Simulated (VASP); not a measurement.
Write the native input for VASP 6.6.1 that does the following.

* Task: single point
* Functional: PBEsol
* Potentials or basis: VASP PAW PBE potentials, release 64 (Ba_sv, O)
* Cutoff: 600 eV
* k mesh: 5 × 5 × 5
* Occupations: gaussian, width 0.01 eV
* Spin: no spin polarisation
* Dipole correction: no
* Further INCAR settings: ALGO = Normal; EDIFF = 1e-06; NBANDS = 15

The structure of BaO lies in POSCAR:

```
BaO
1.0
    0.0000000000      2.7451166368      2.7451166368
    2.7451166368      0.0000000000      2.7451166368
    2.7451166368      2.7451166368      0.0000000000
Ba O
1 1
Direct
    0.0000000000      0.0000000000      0.0000000000
    0.5000000000      0.5000000000      0.5000000000
```

These files were run (other wordings do the same):

INCAR

```
  PREC = Accurate
  ENCUT = 600
  EDIFF = 1E-6
  ISMEAR = 0
  SIGMA = 0.01
  LREAL = F
  LASPH = T
  NELM = 120
  ALGO = Normal
  ISIF = 2
  LWAVE = F
  LCHARG = F
  GGA = PS
  NBANDS = 15
  GGA_COMPAT = F
```

KPOINTS

```
regular mesh
0
Gamma
  5 5 5
```

Potentials or basis: VASP PAW PBE potentials, release 64 (Ba_sv, O).

The run is started by

```bash
$ cat potpaw_PBE.64/Ba_sv/POTCAR potpaw_PBE.64/O/POTCAR > POTCAR
$ mpirun -np 1 vasp_std > vasp.out
```

Results of the run:

```yaml
Pressure: 1.9 GPa
Band_gap_on_the_k_mesh: 2.05 eV (least direct gap 2.20 eV)
```

Caveat: the PAW data sets were made with another functional, which shifts forces and pressure a little; spin-orbit coupling is left out, which moves the levels of the heavy elements; an odd mesh through Γ misses points on the zone boundary, where band edges can lie.

Run time: 14 s on 1 thread of AMD EPYC 7R13, with other jobs on the host, peak memory 0.17 GiB.
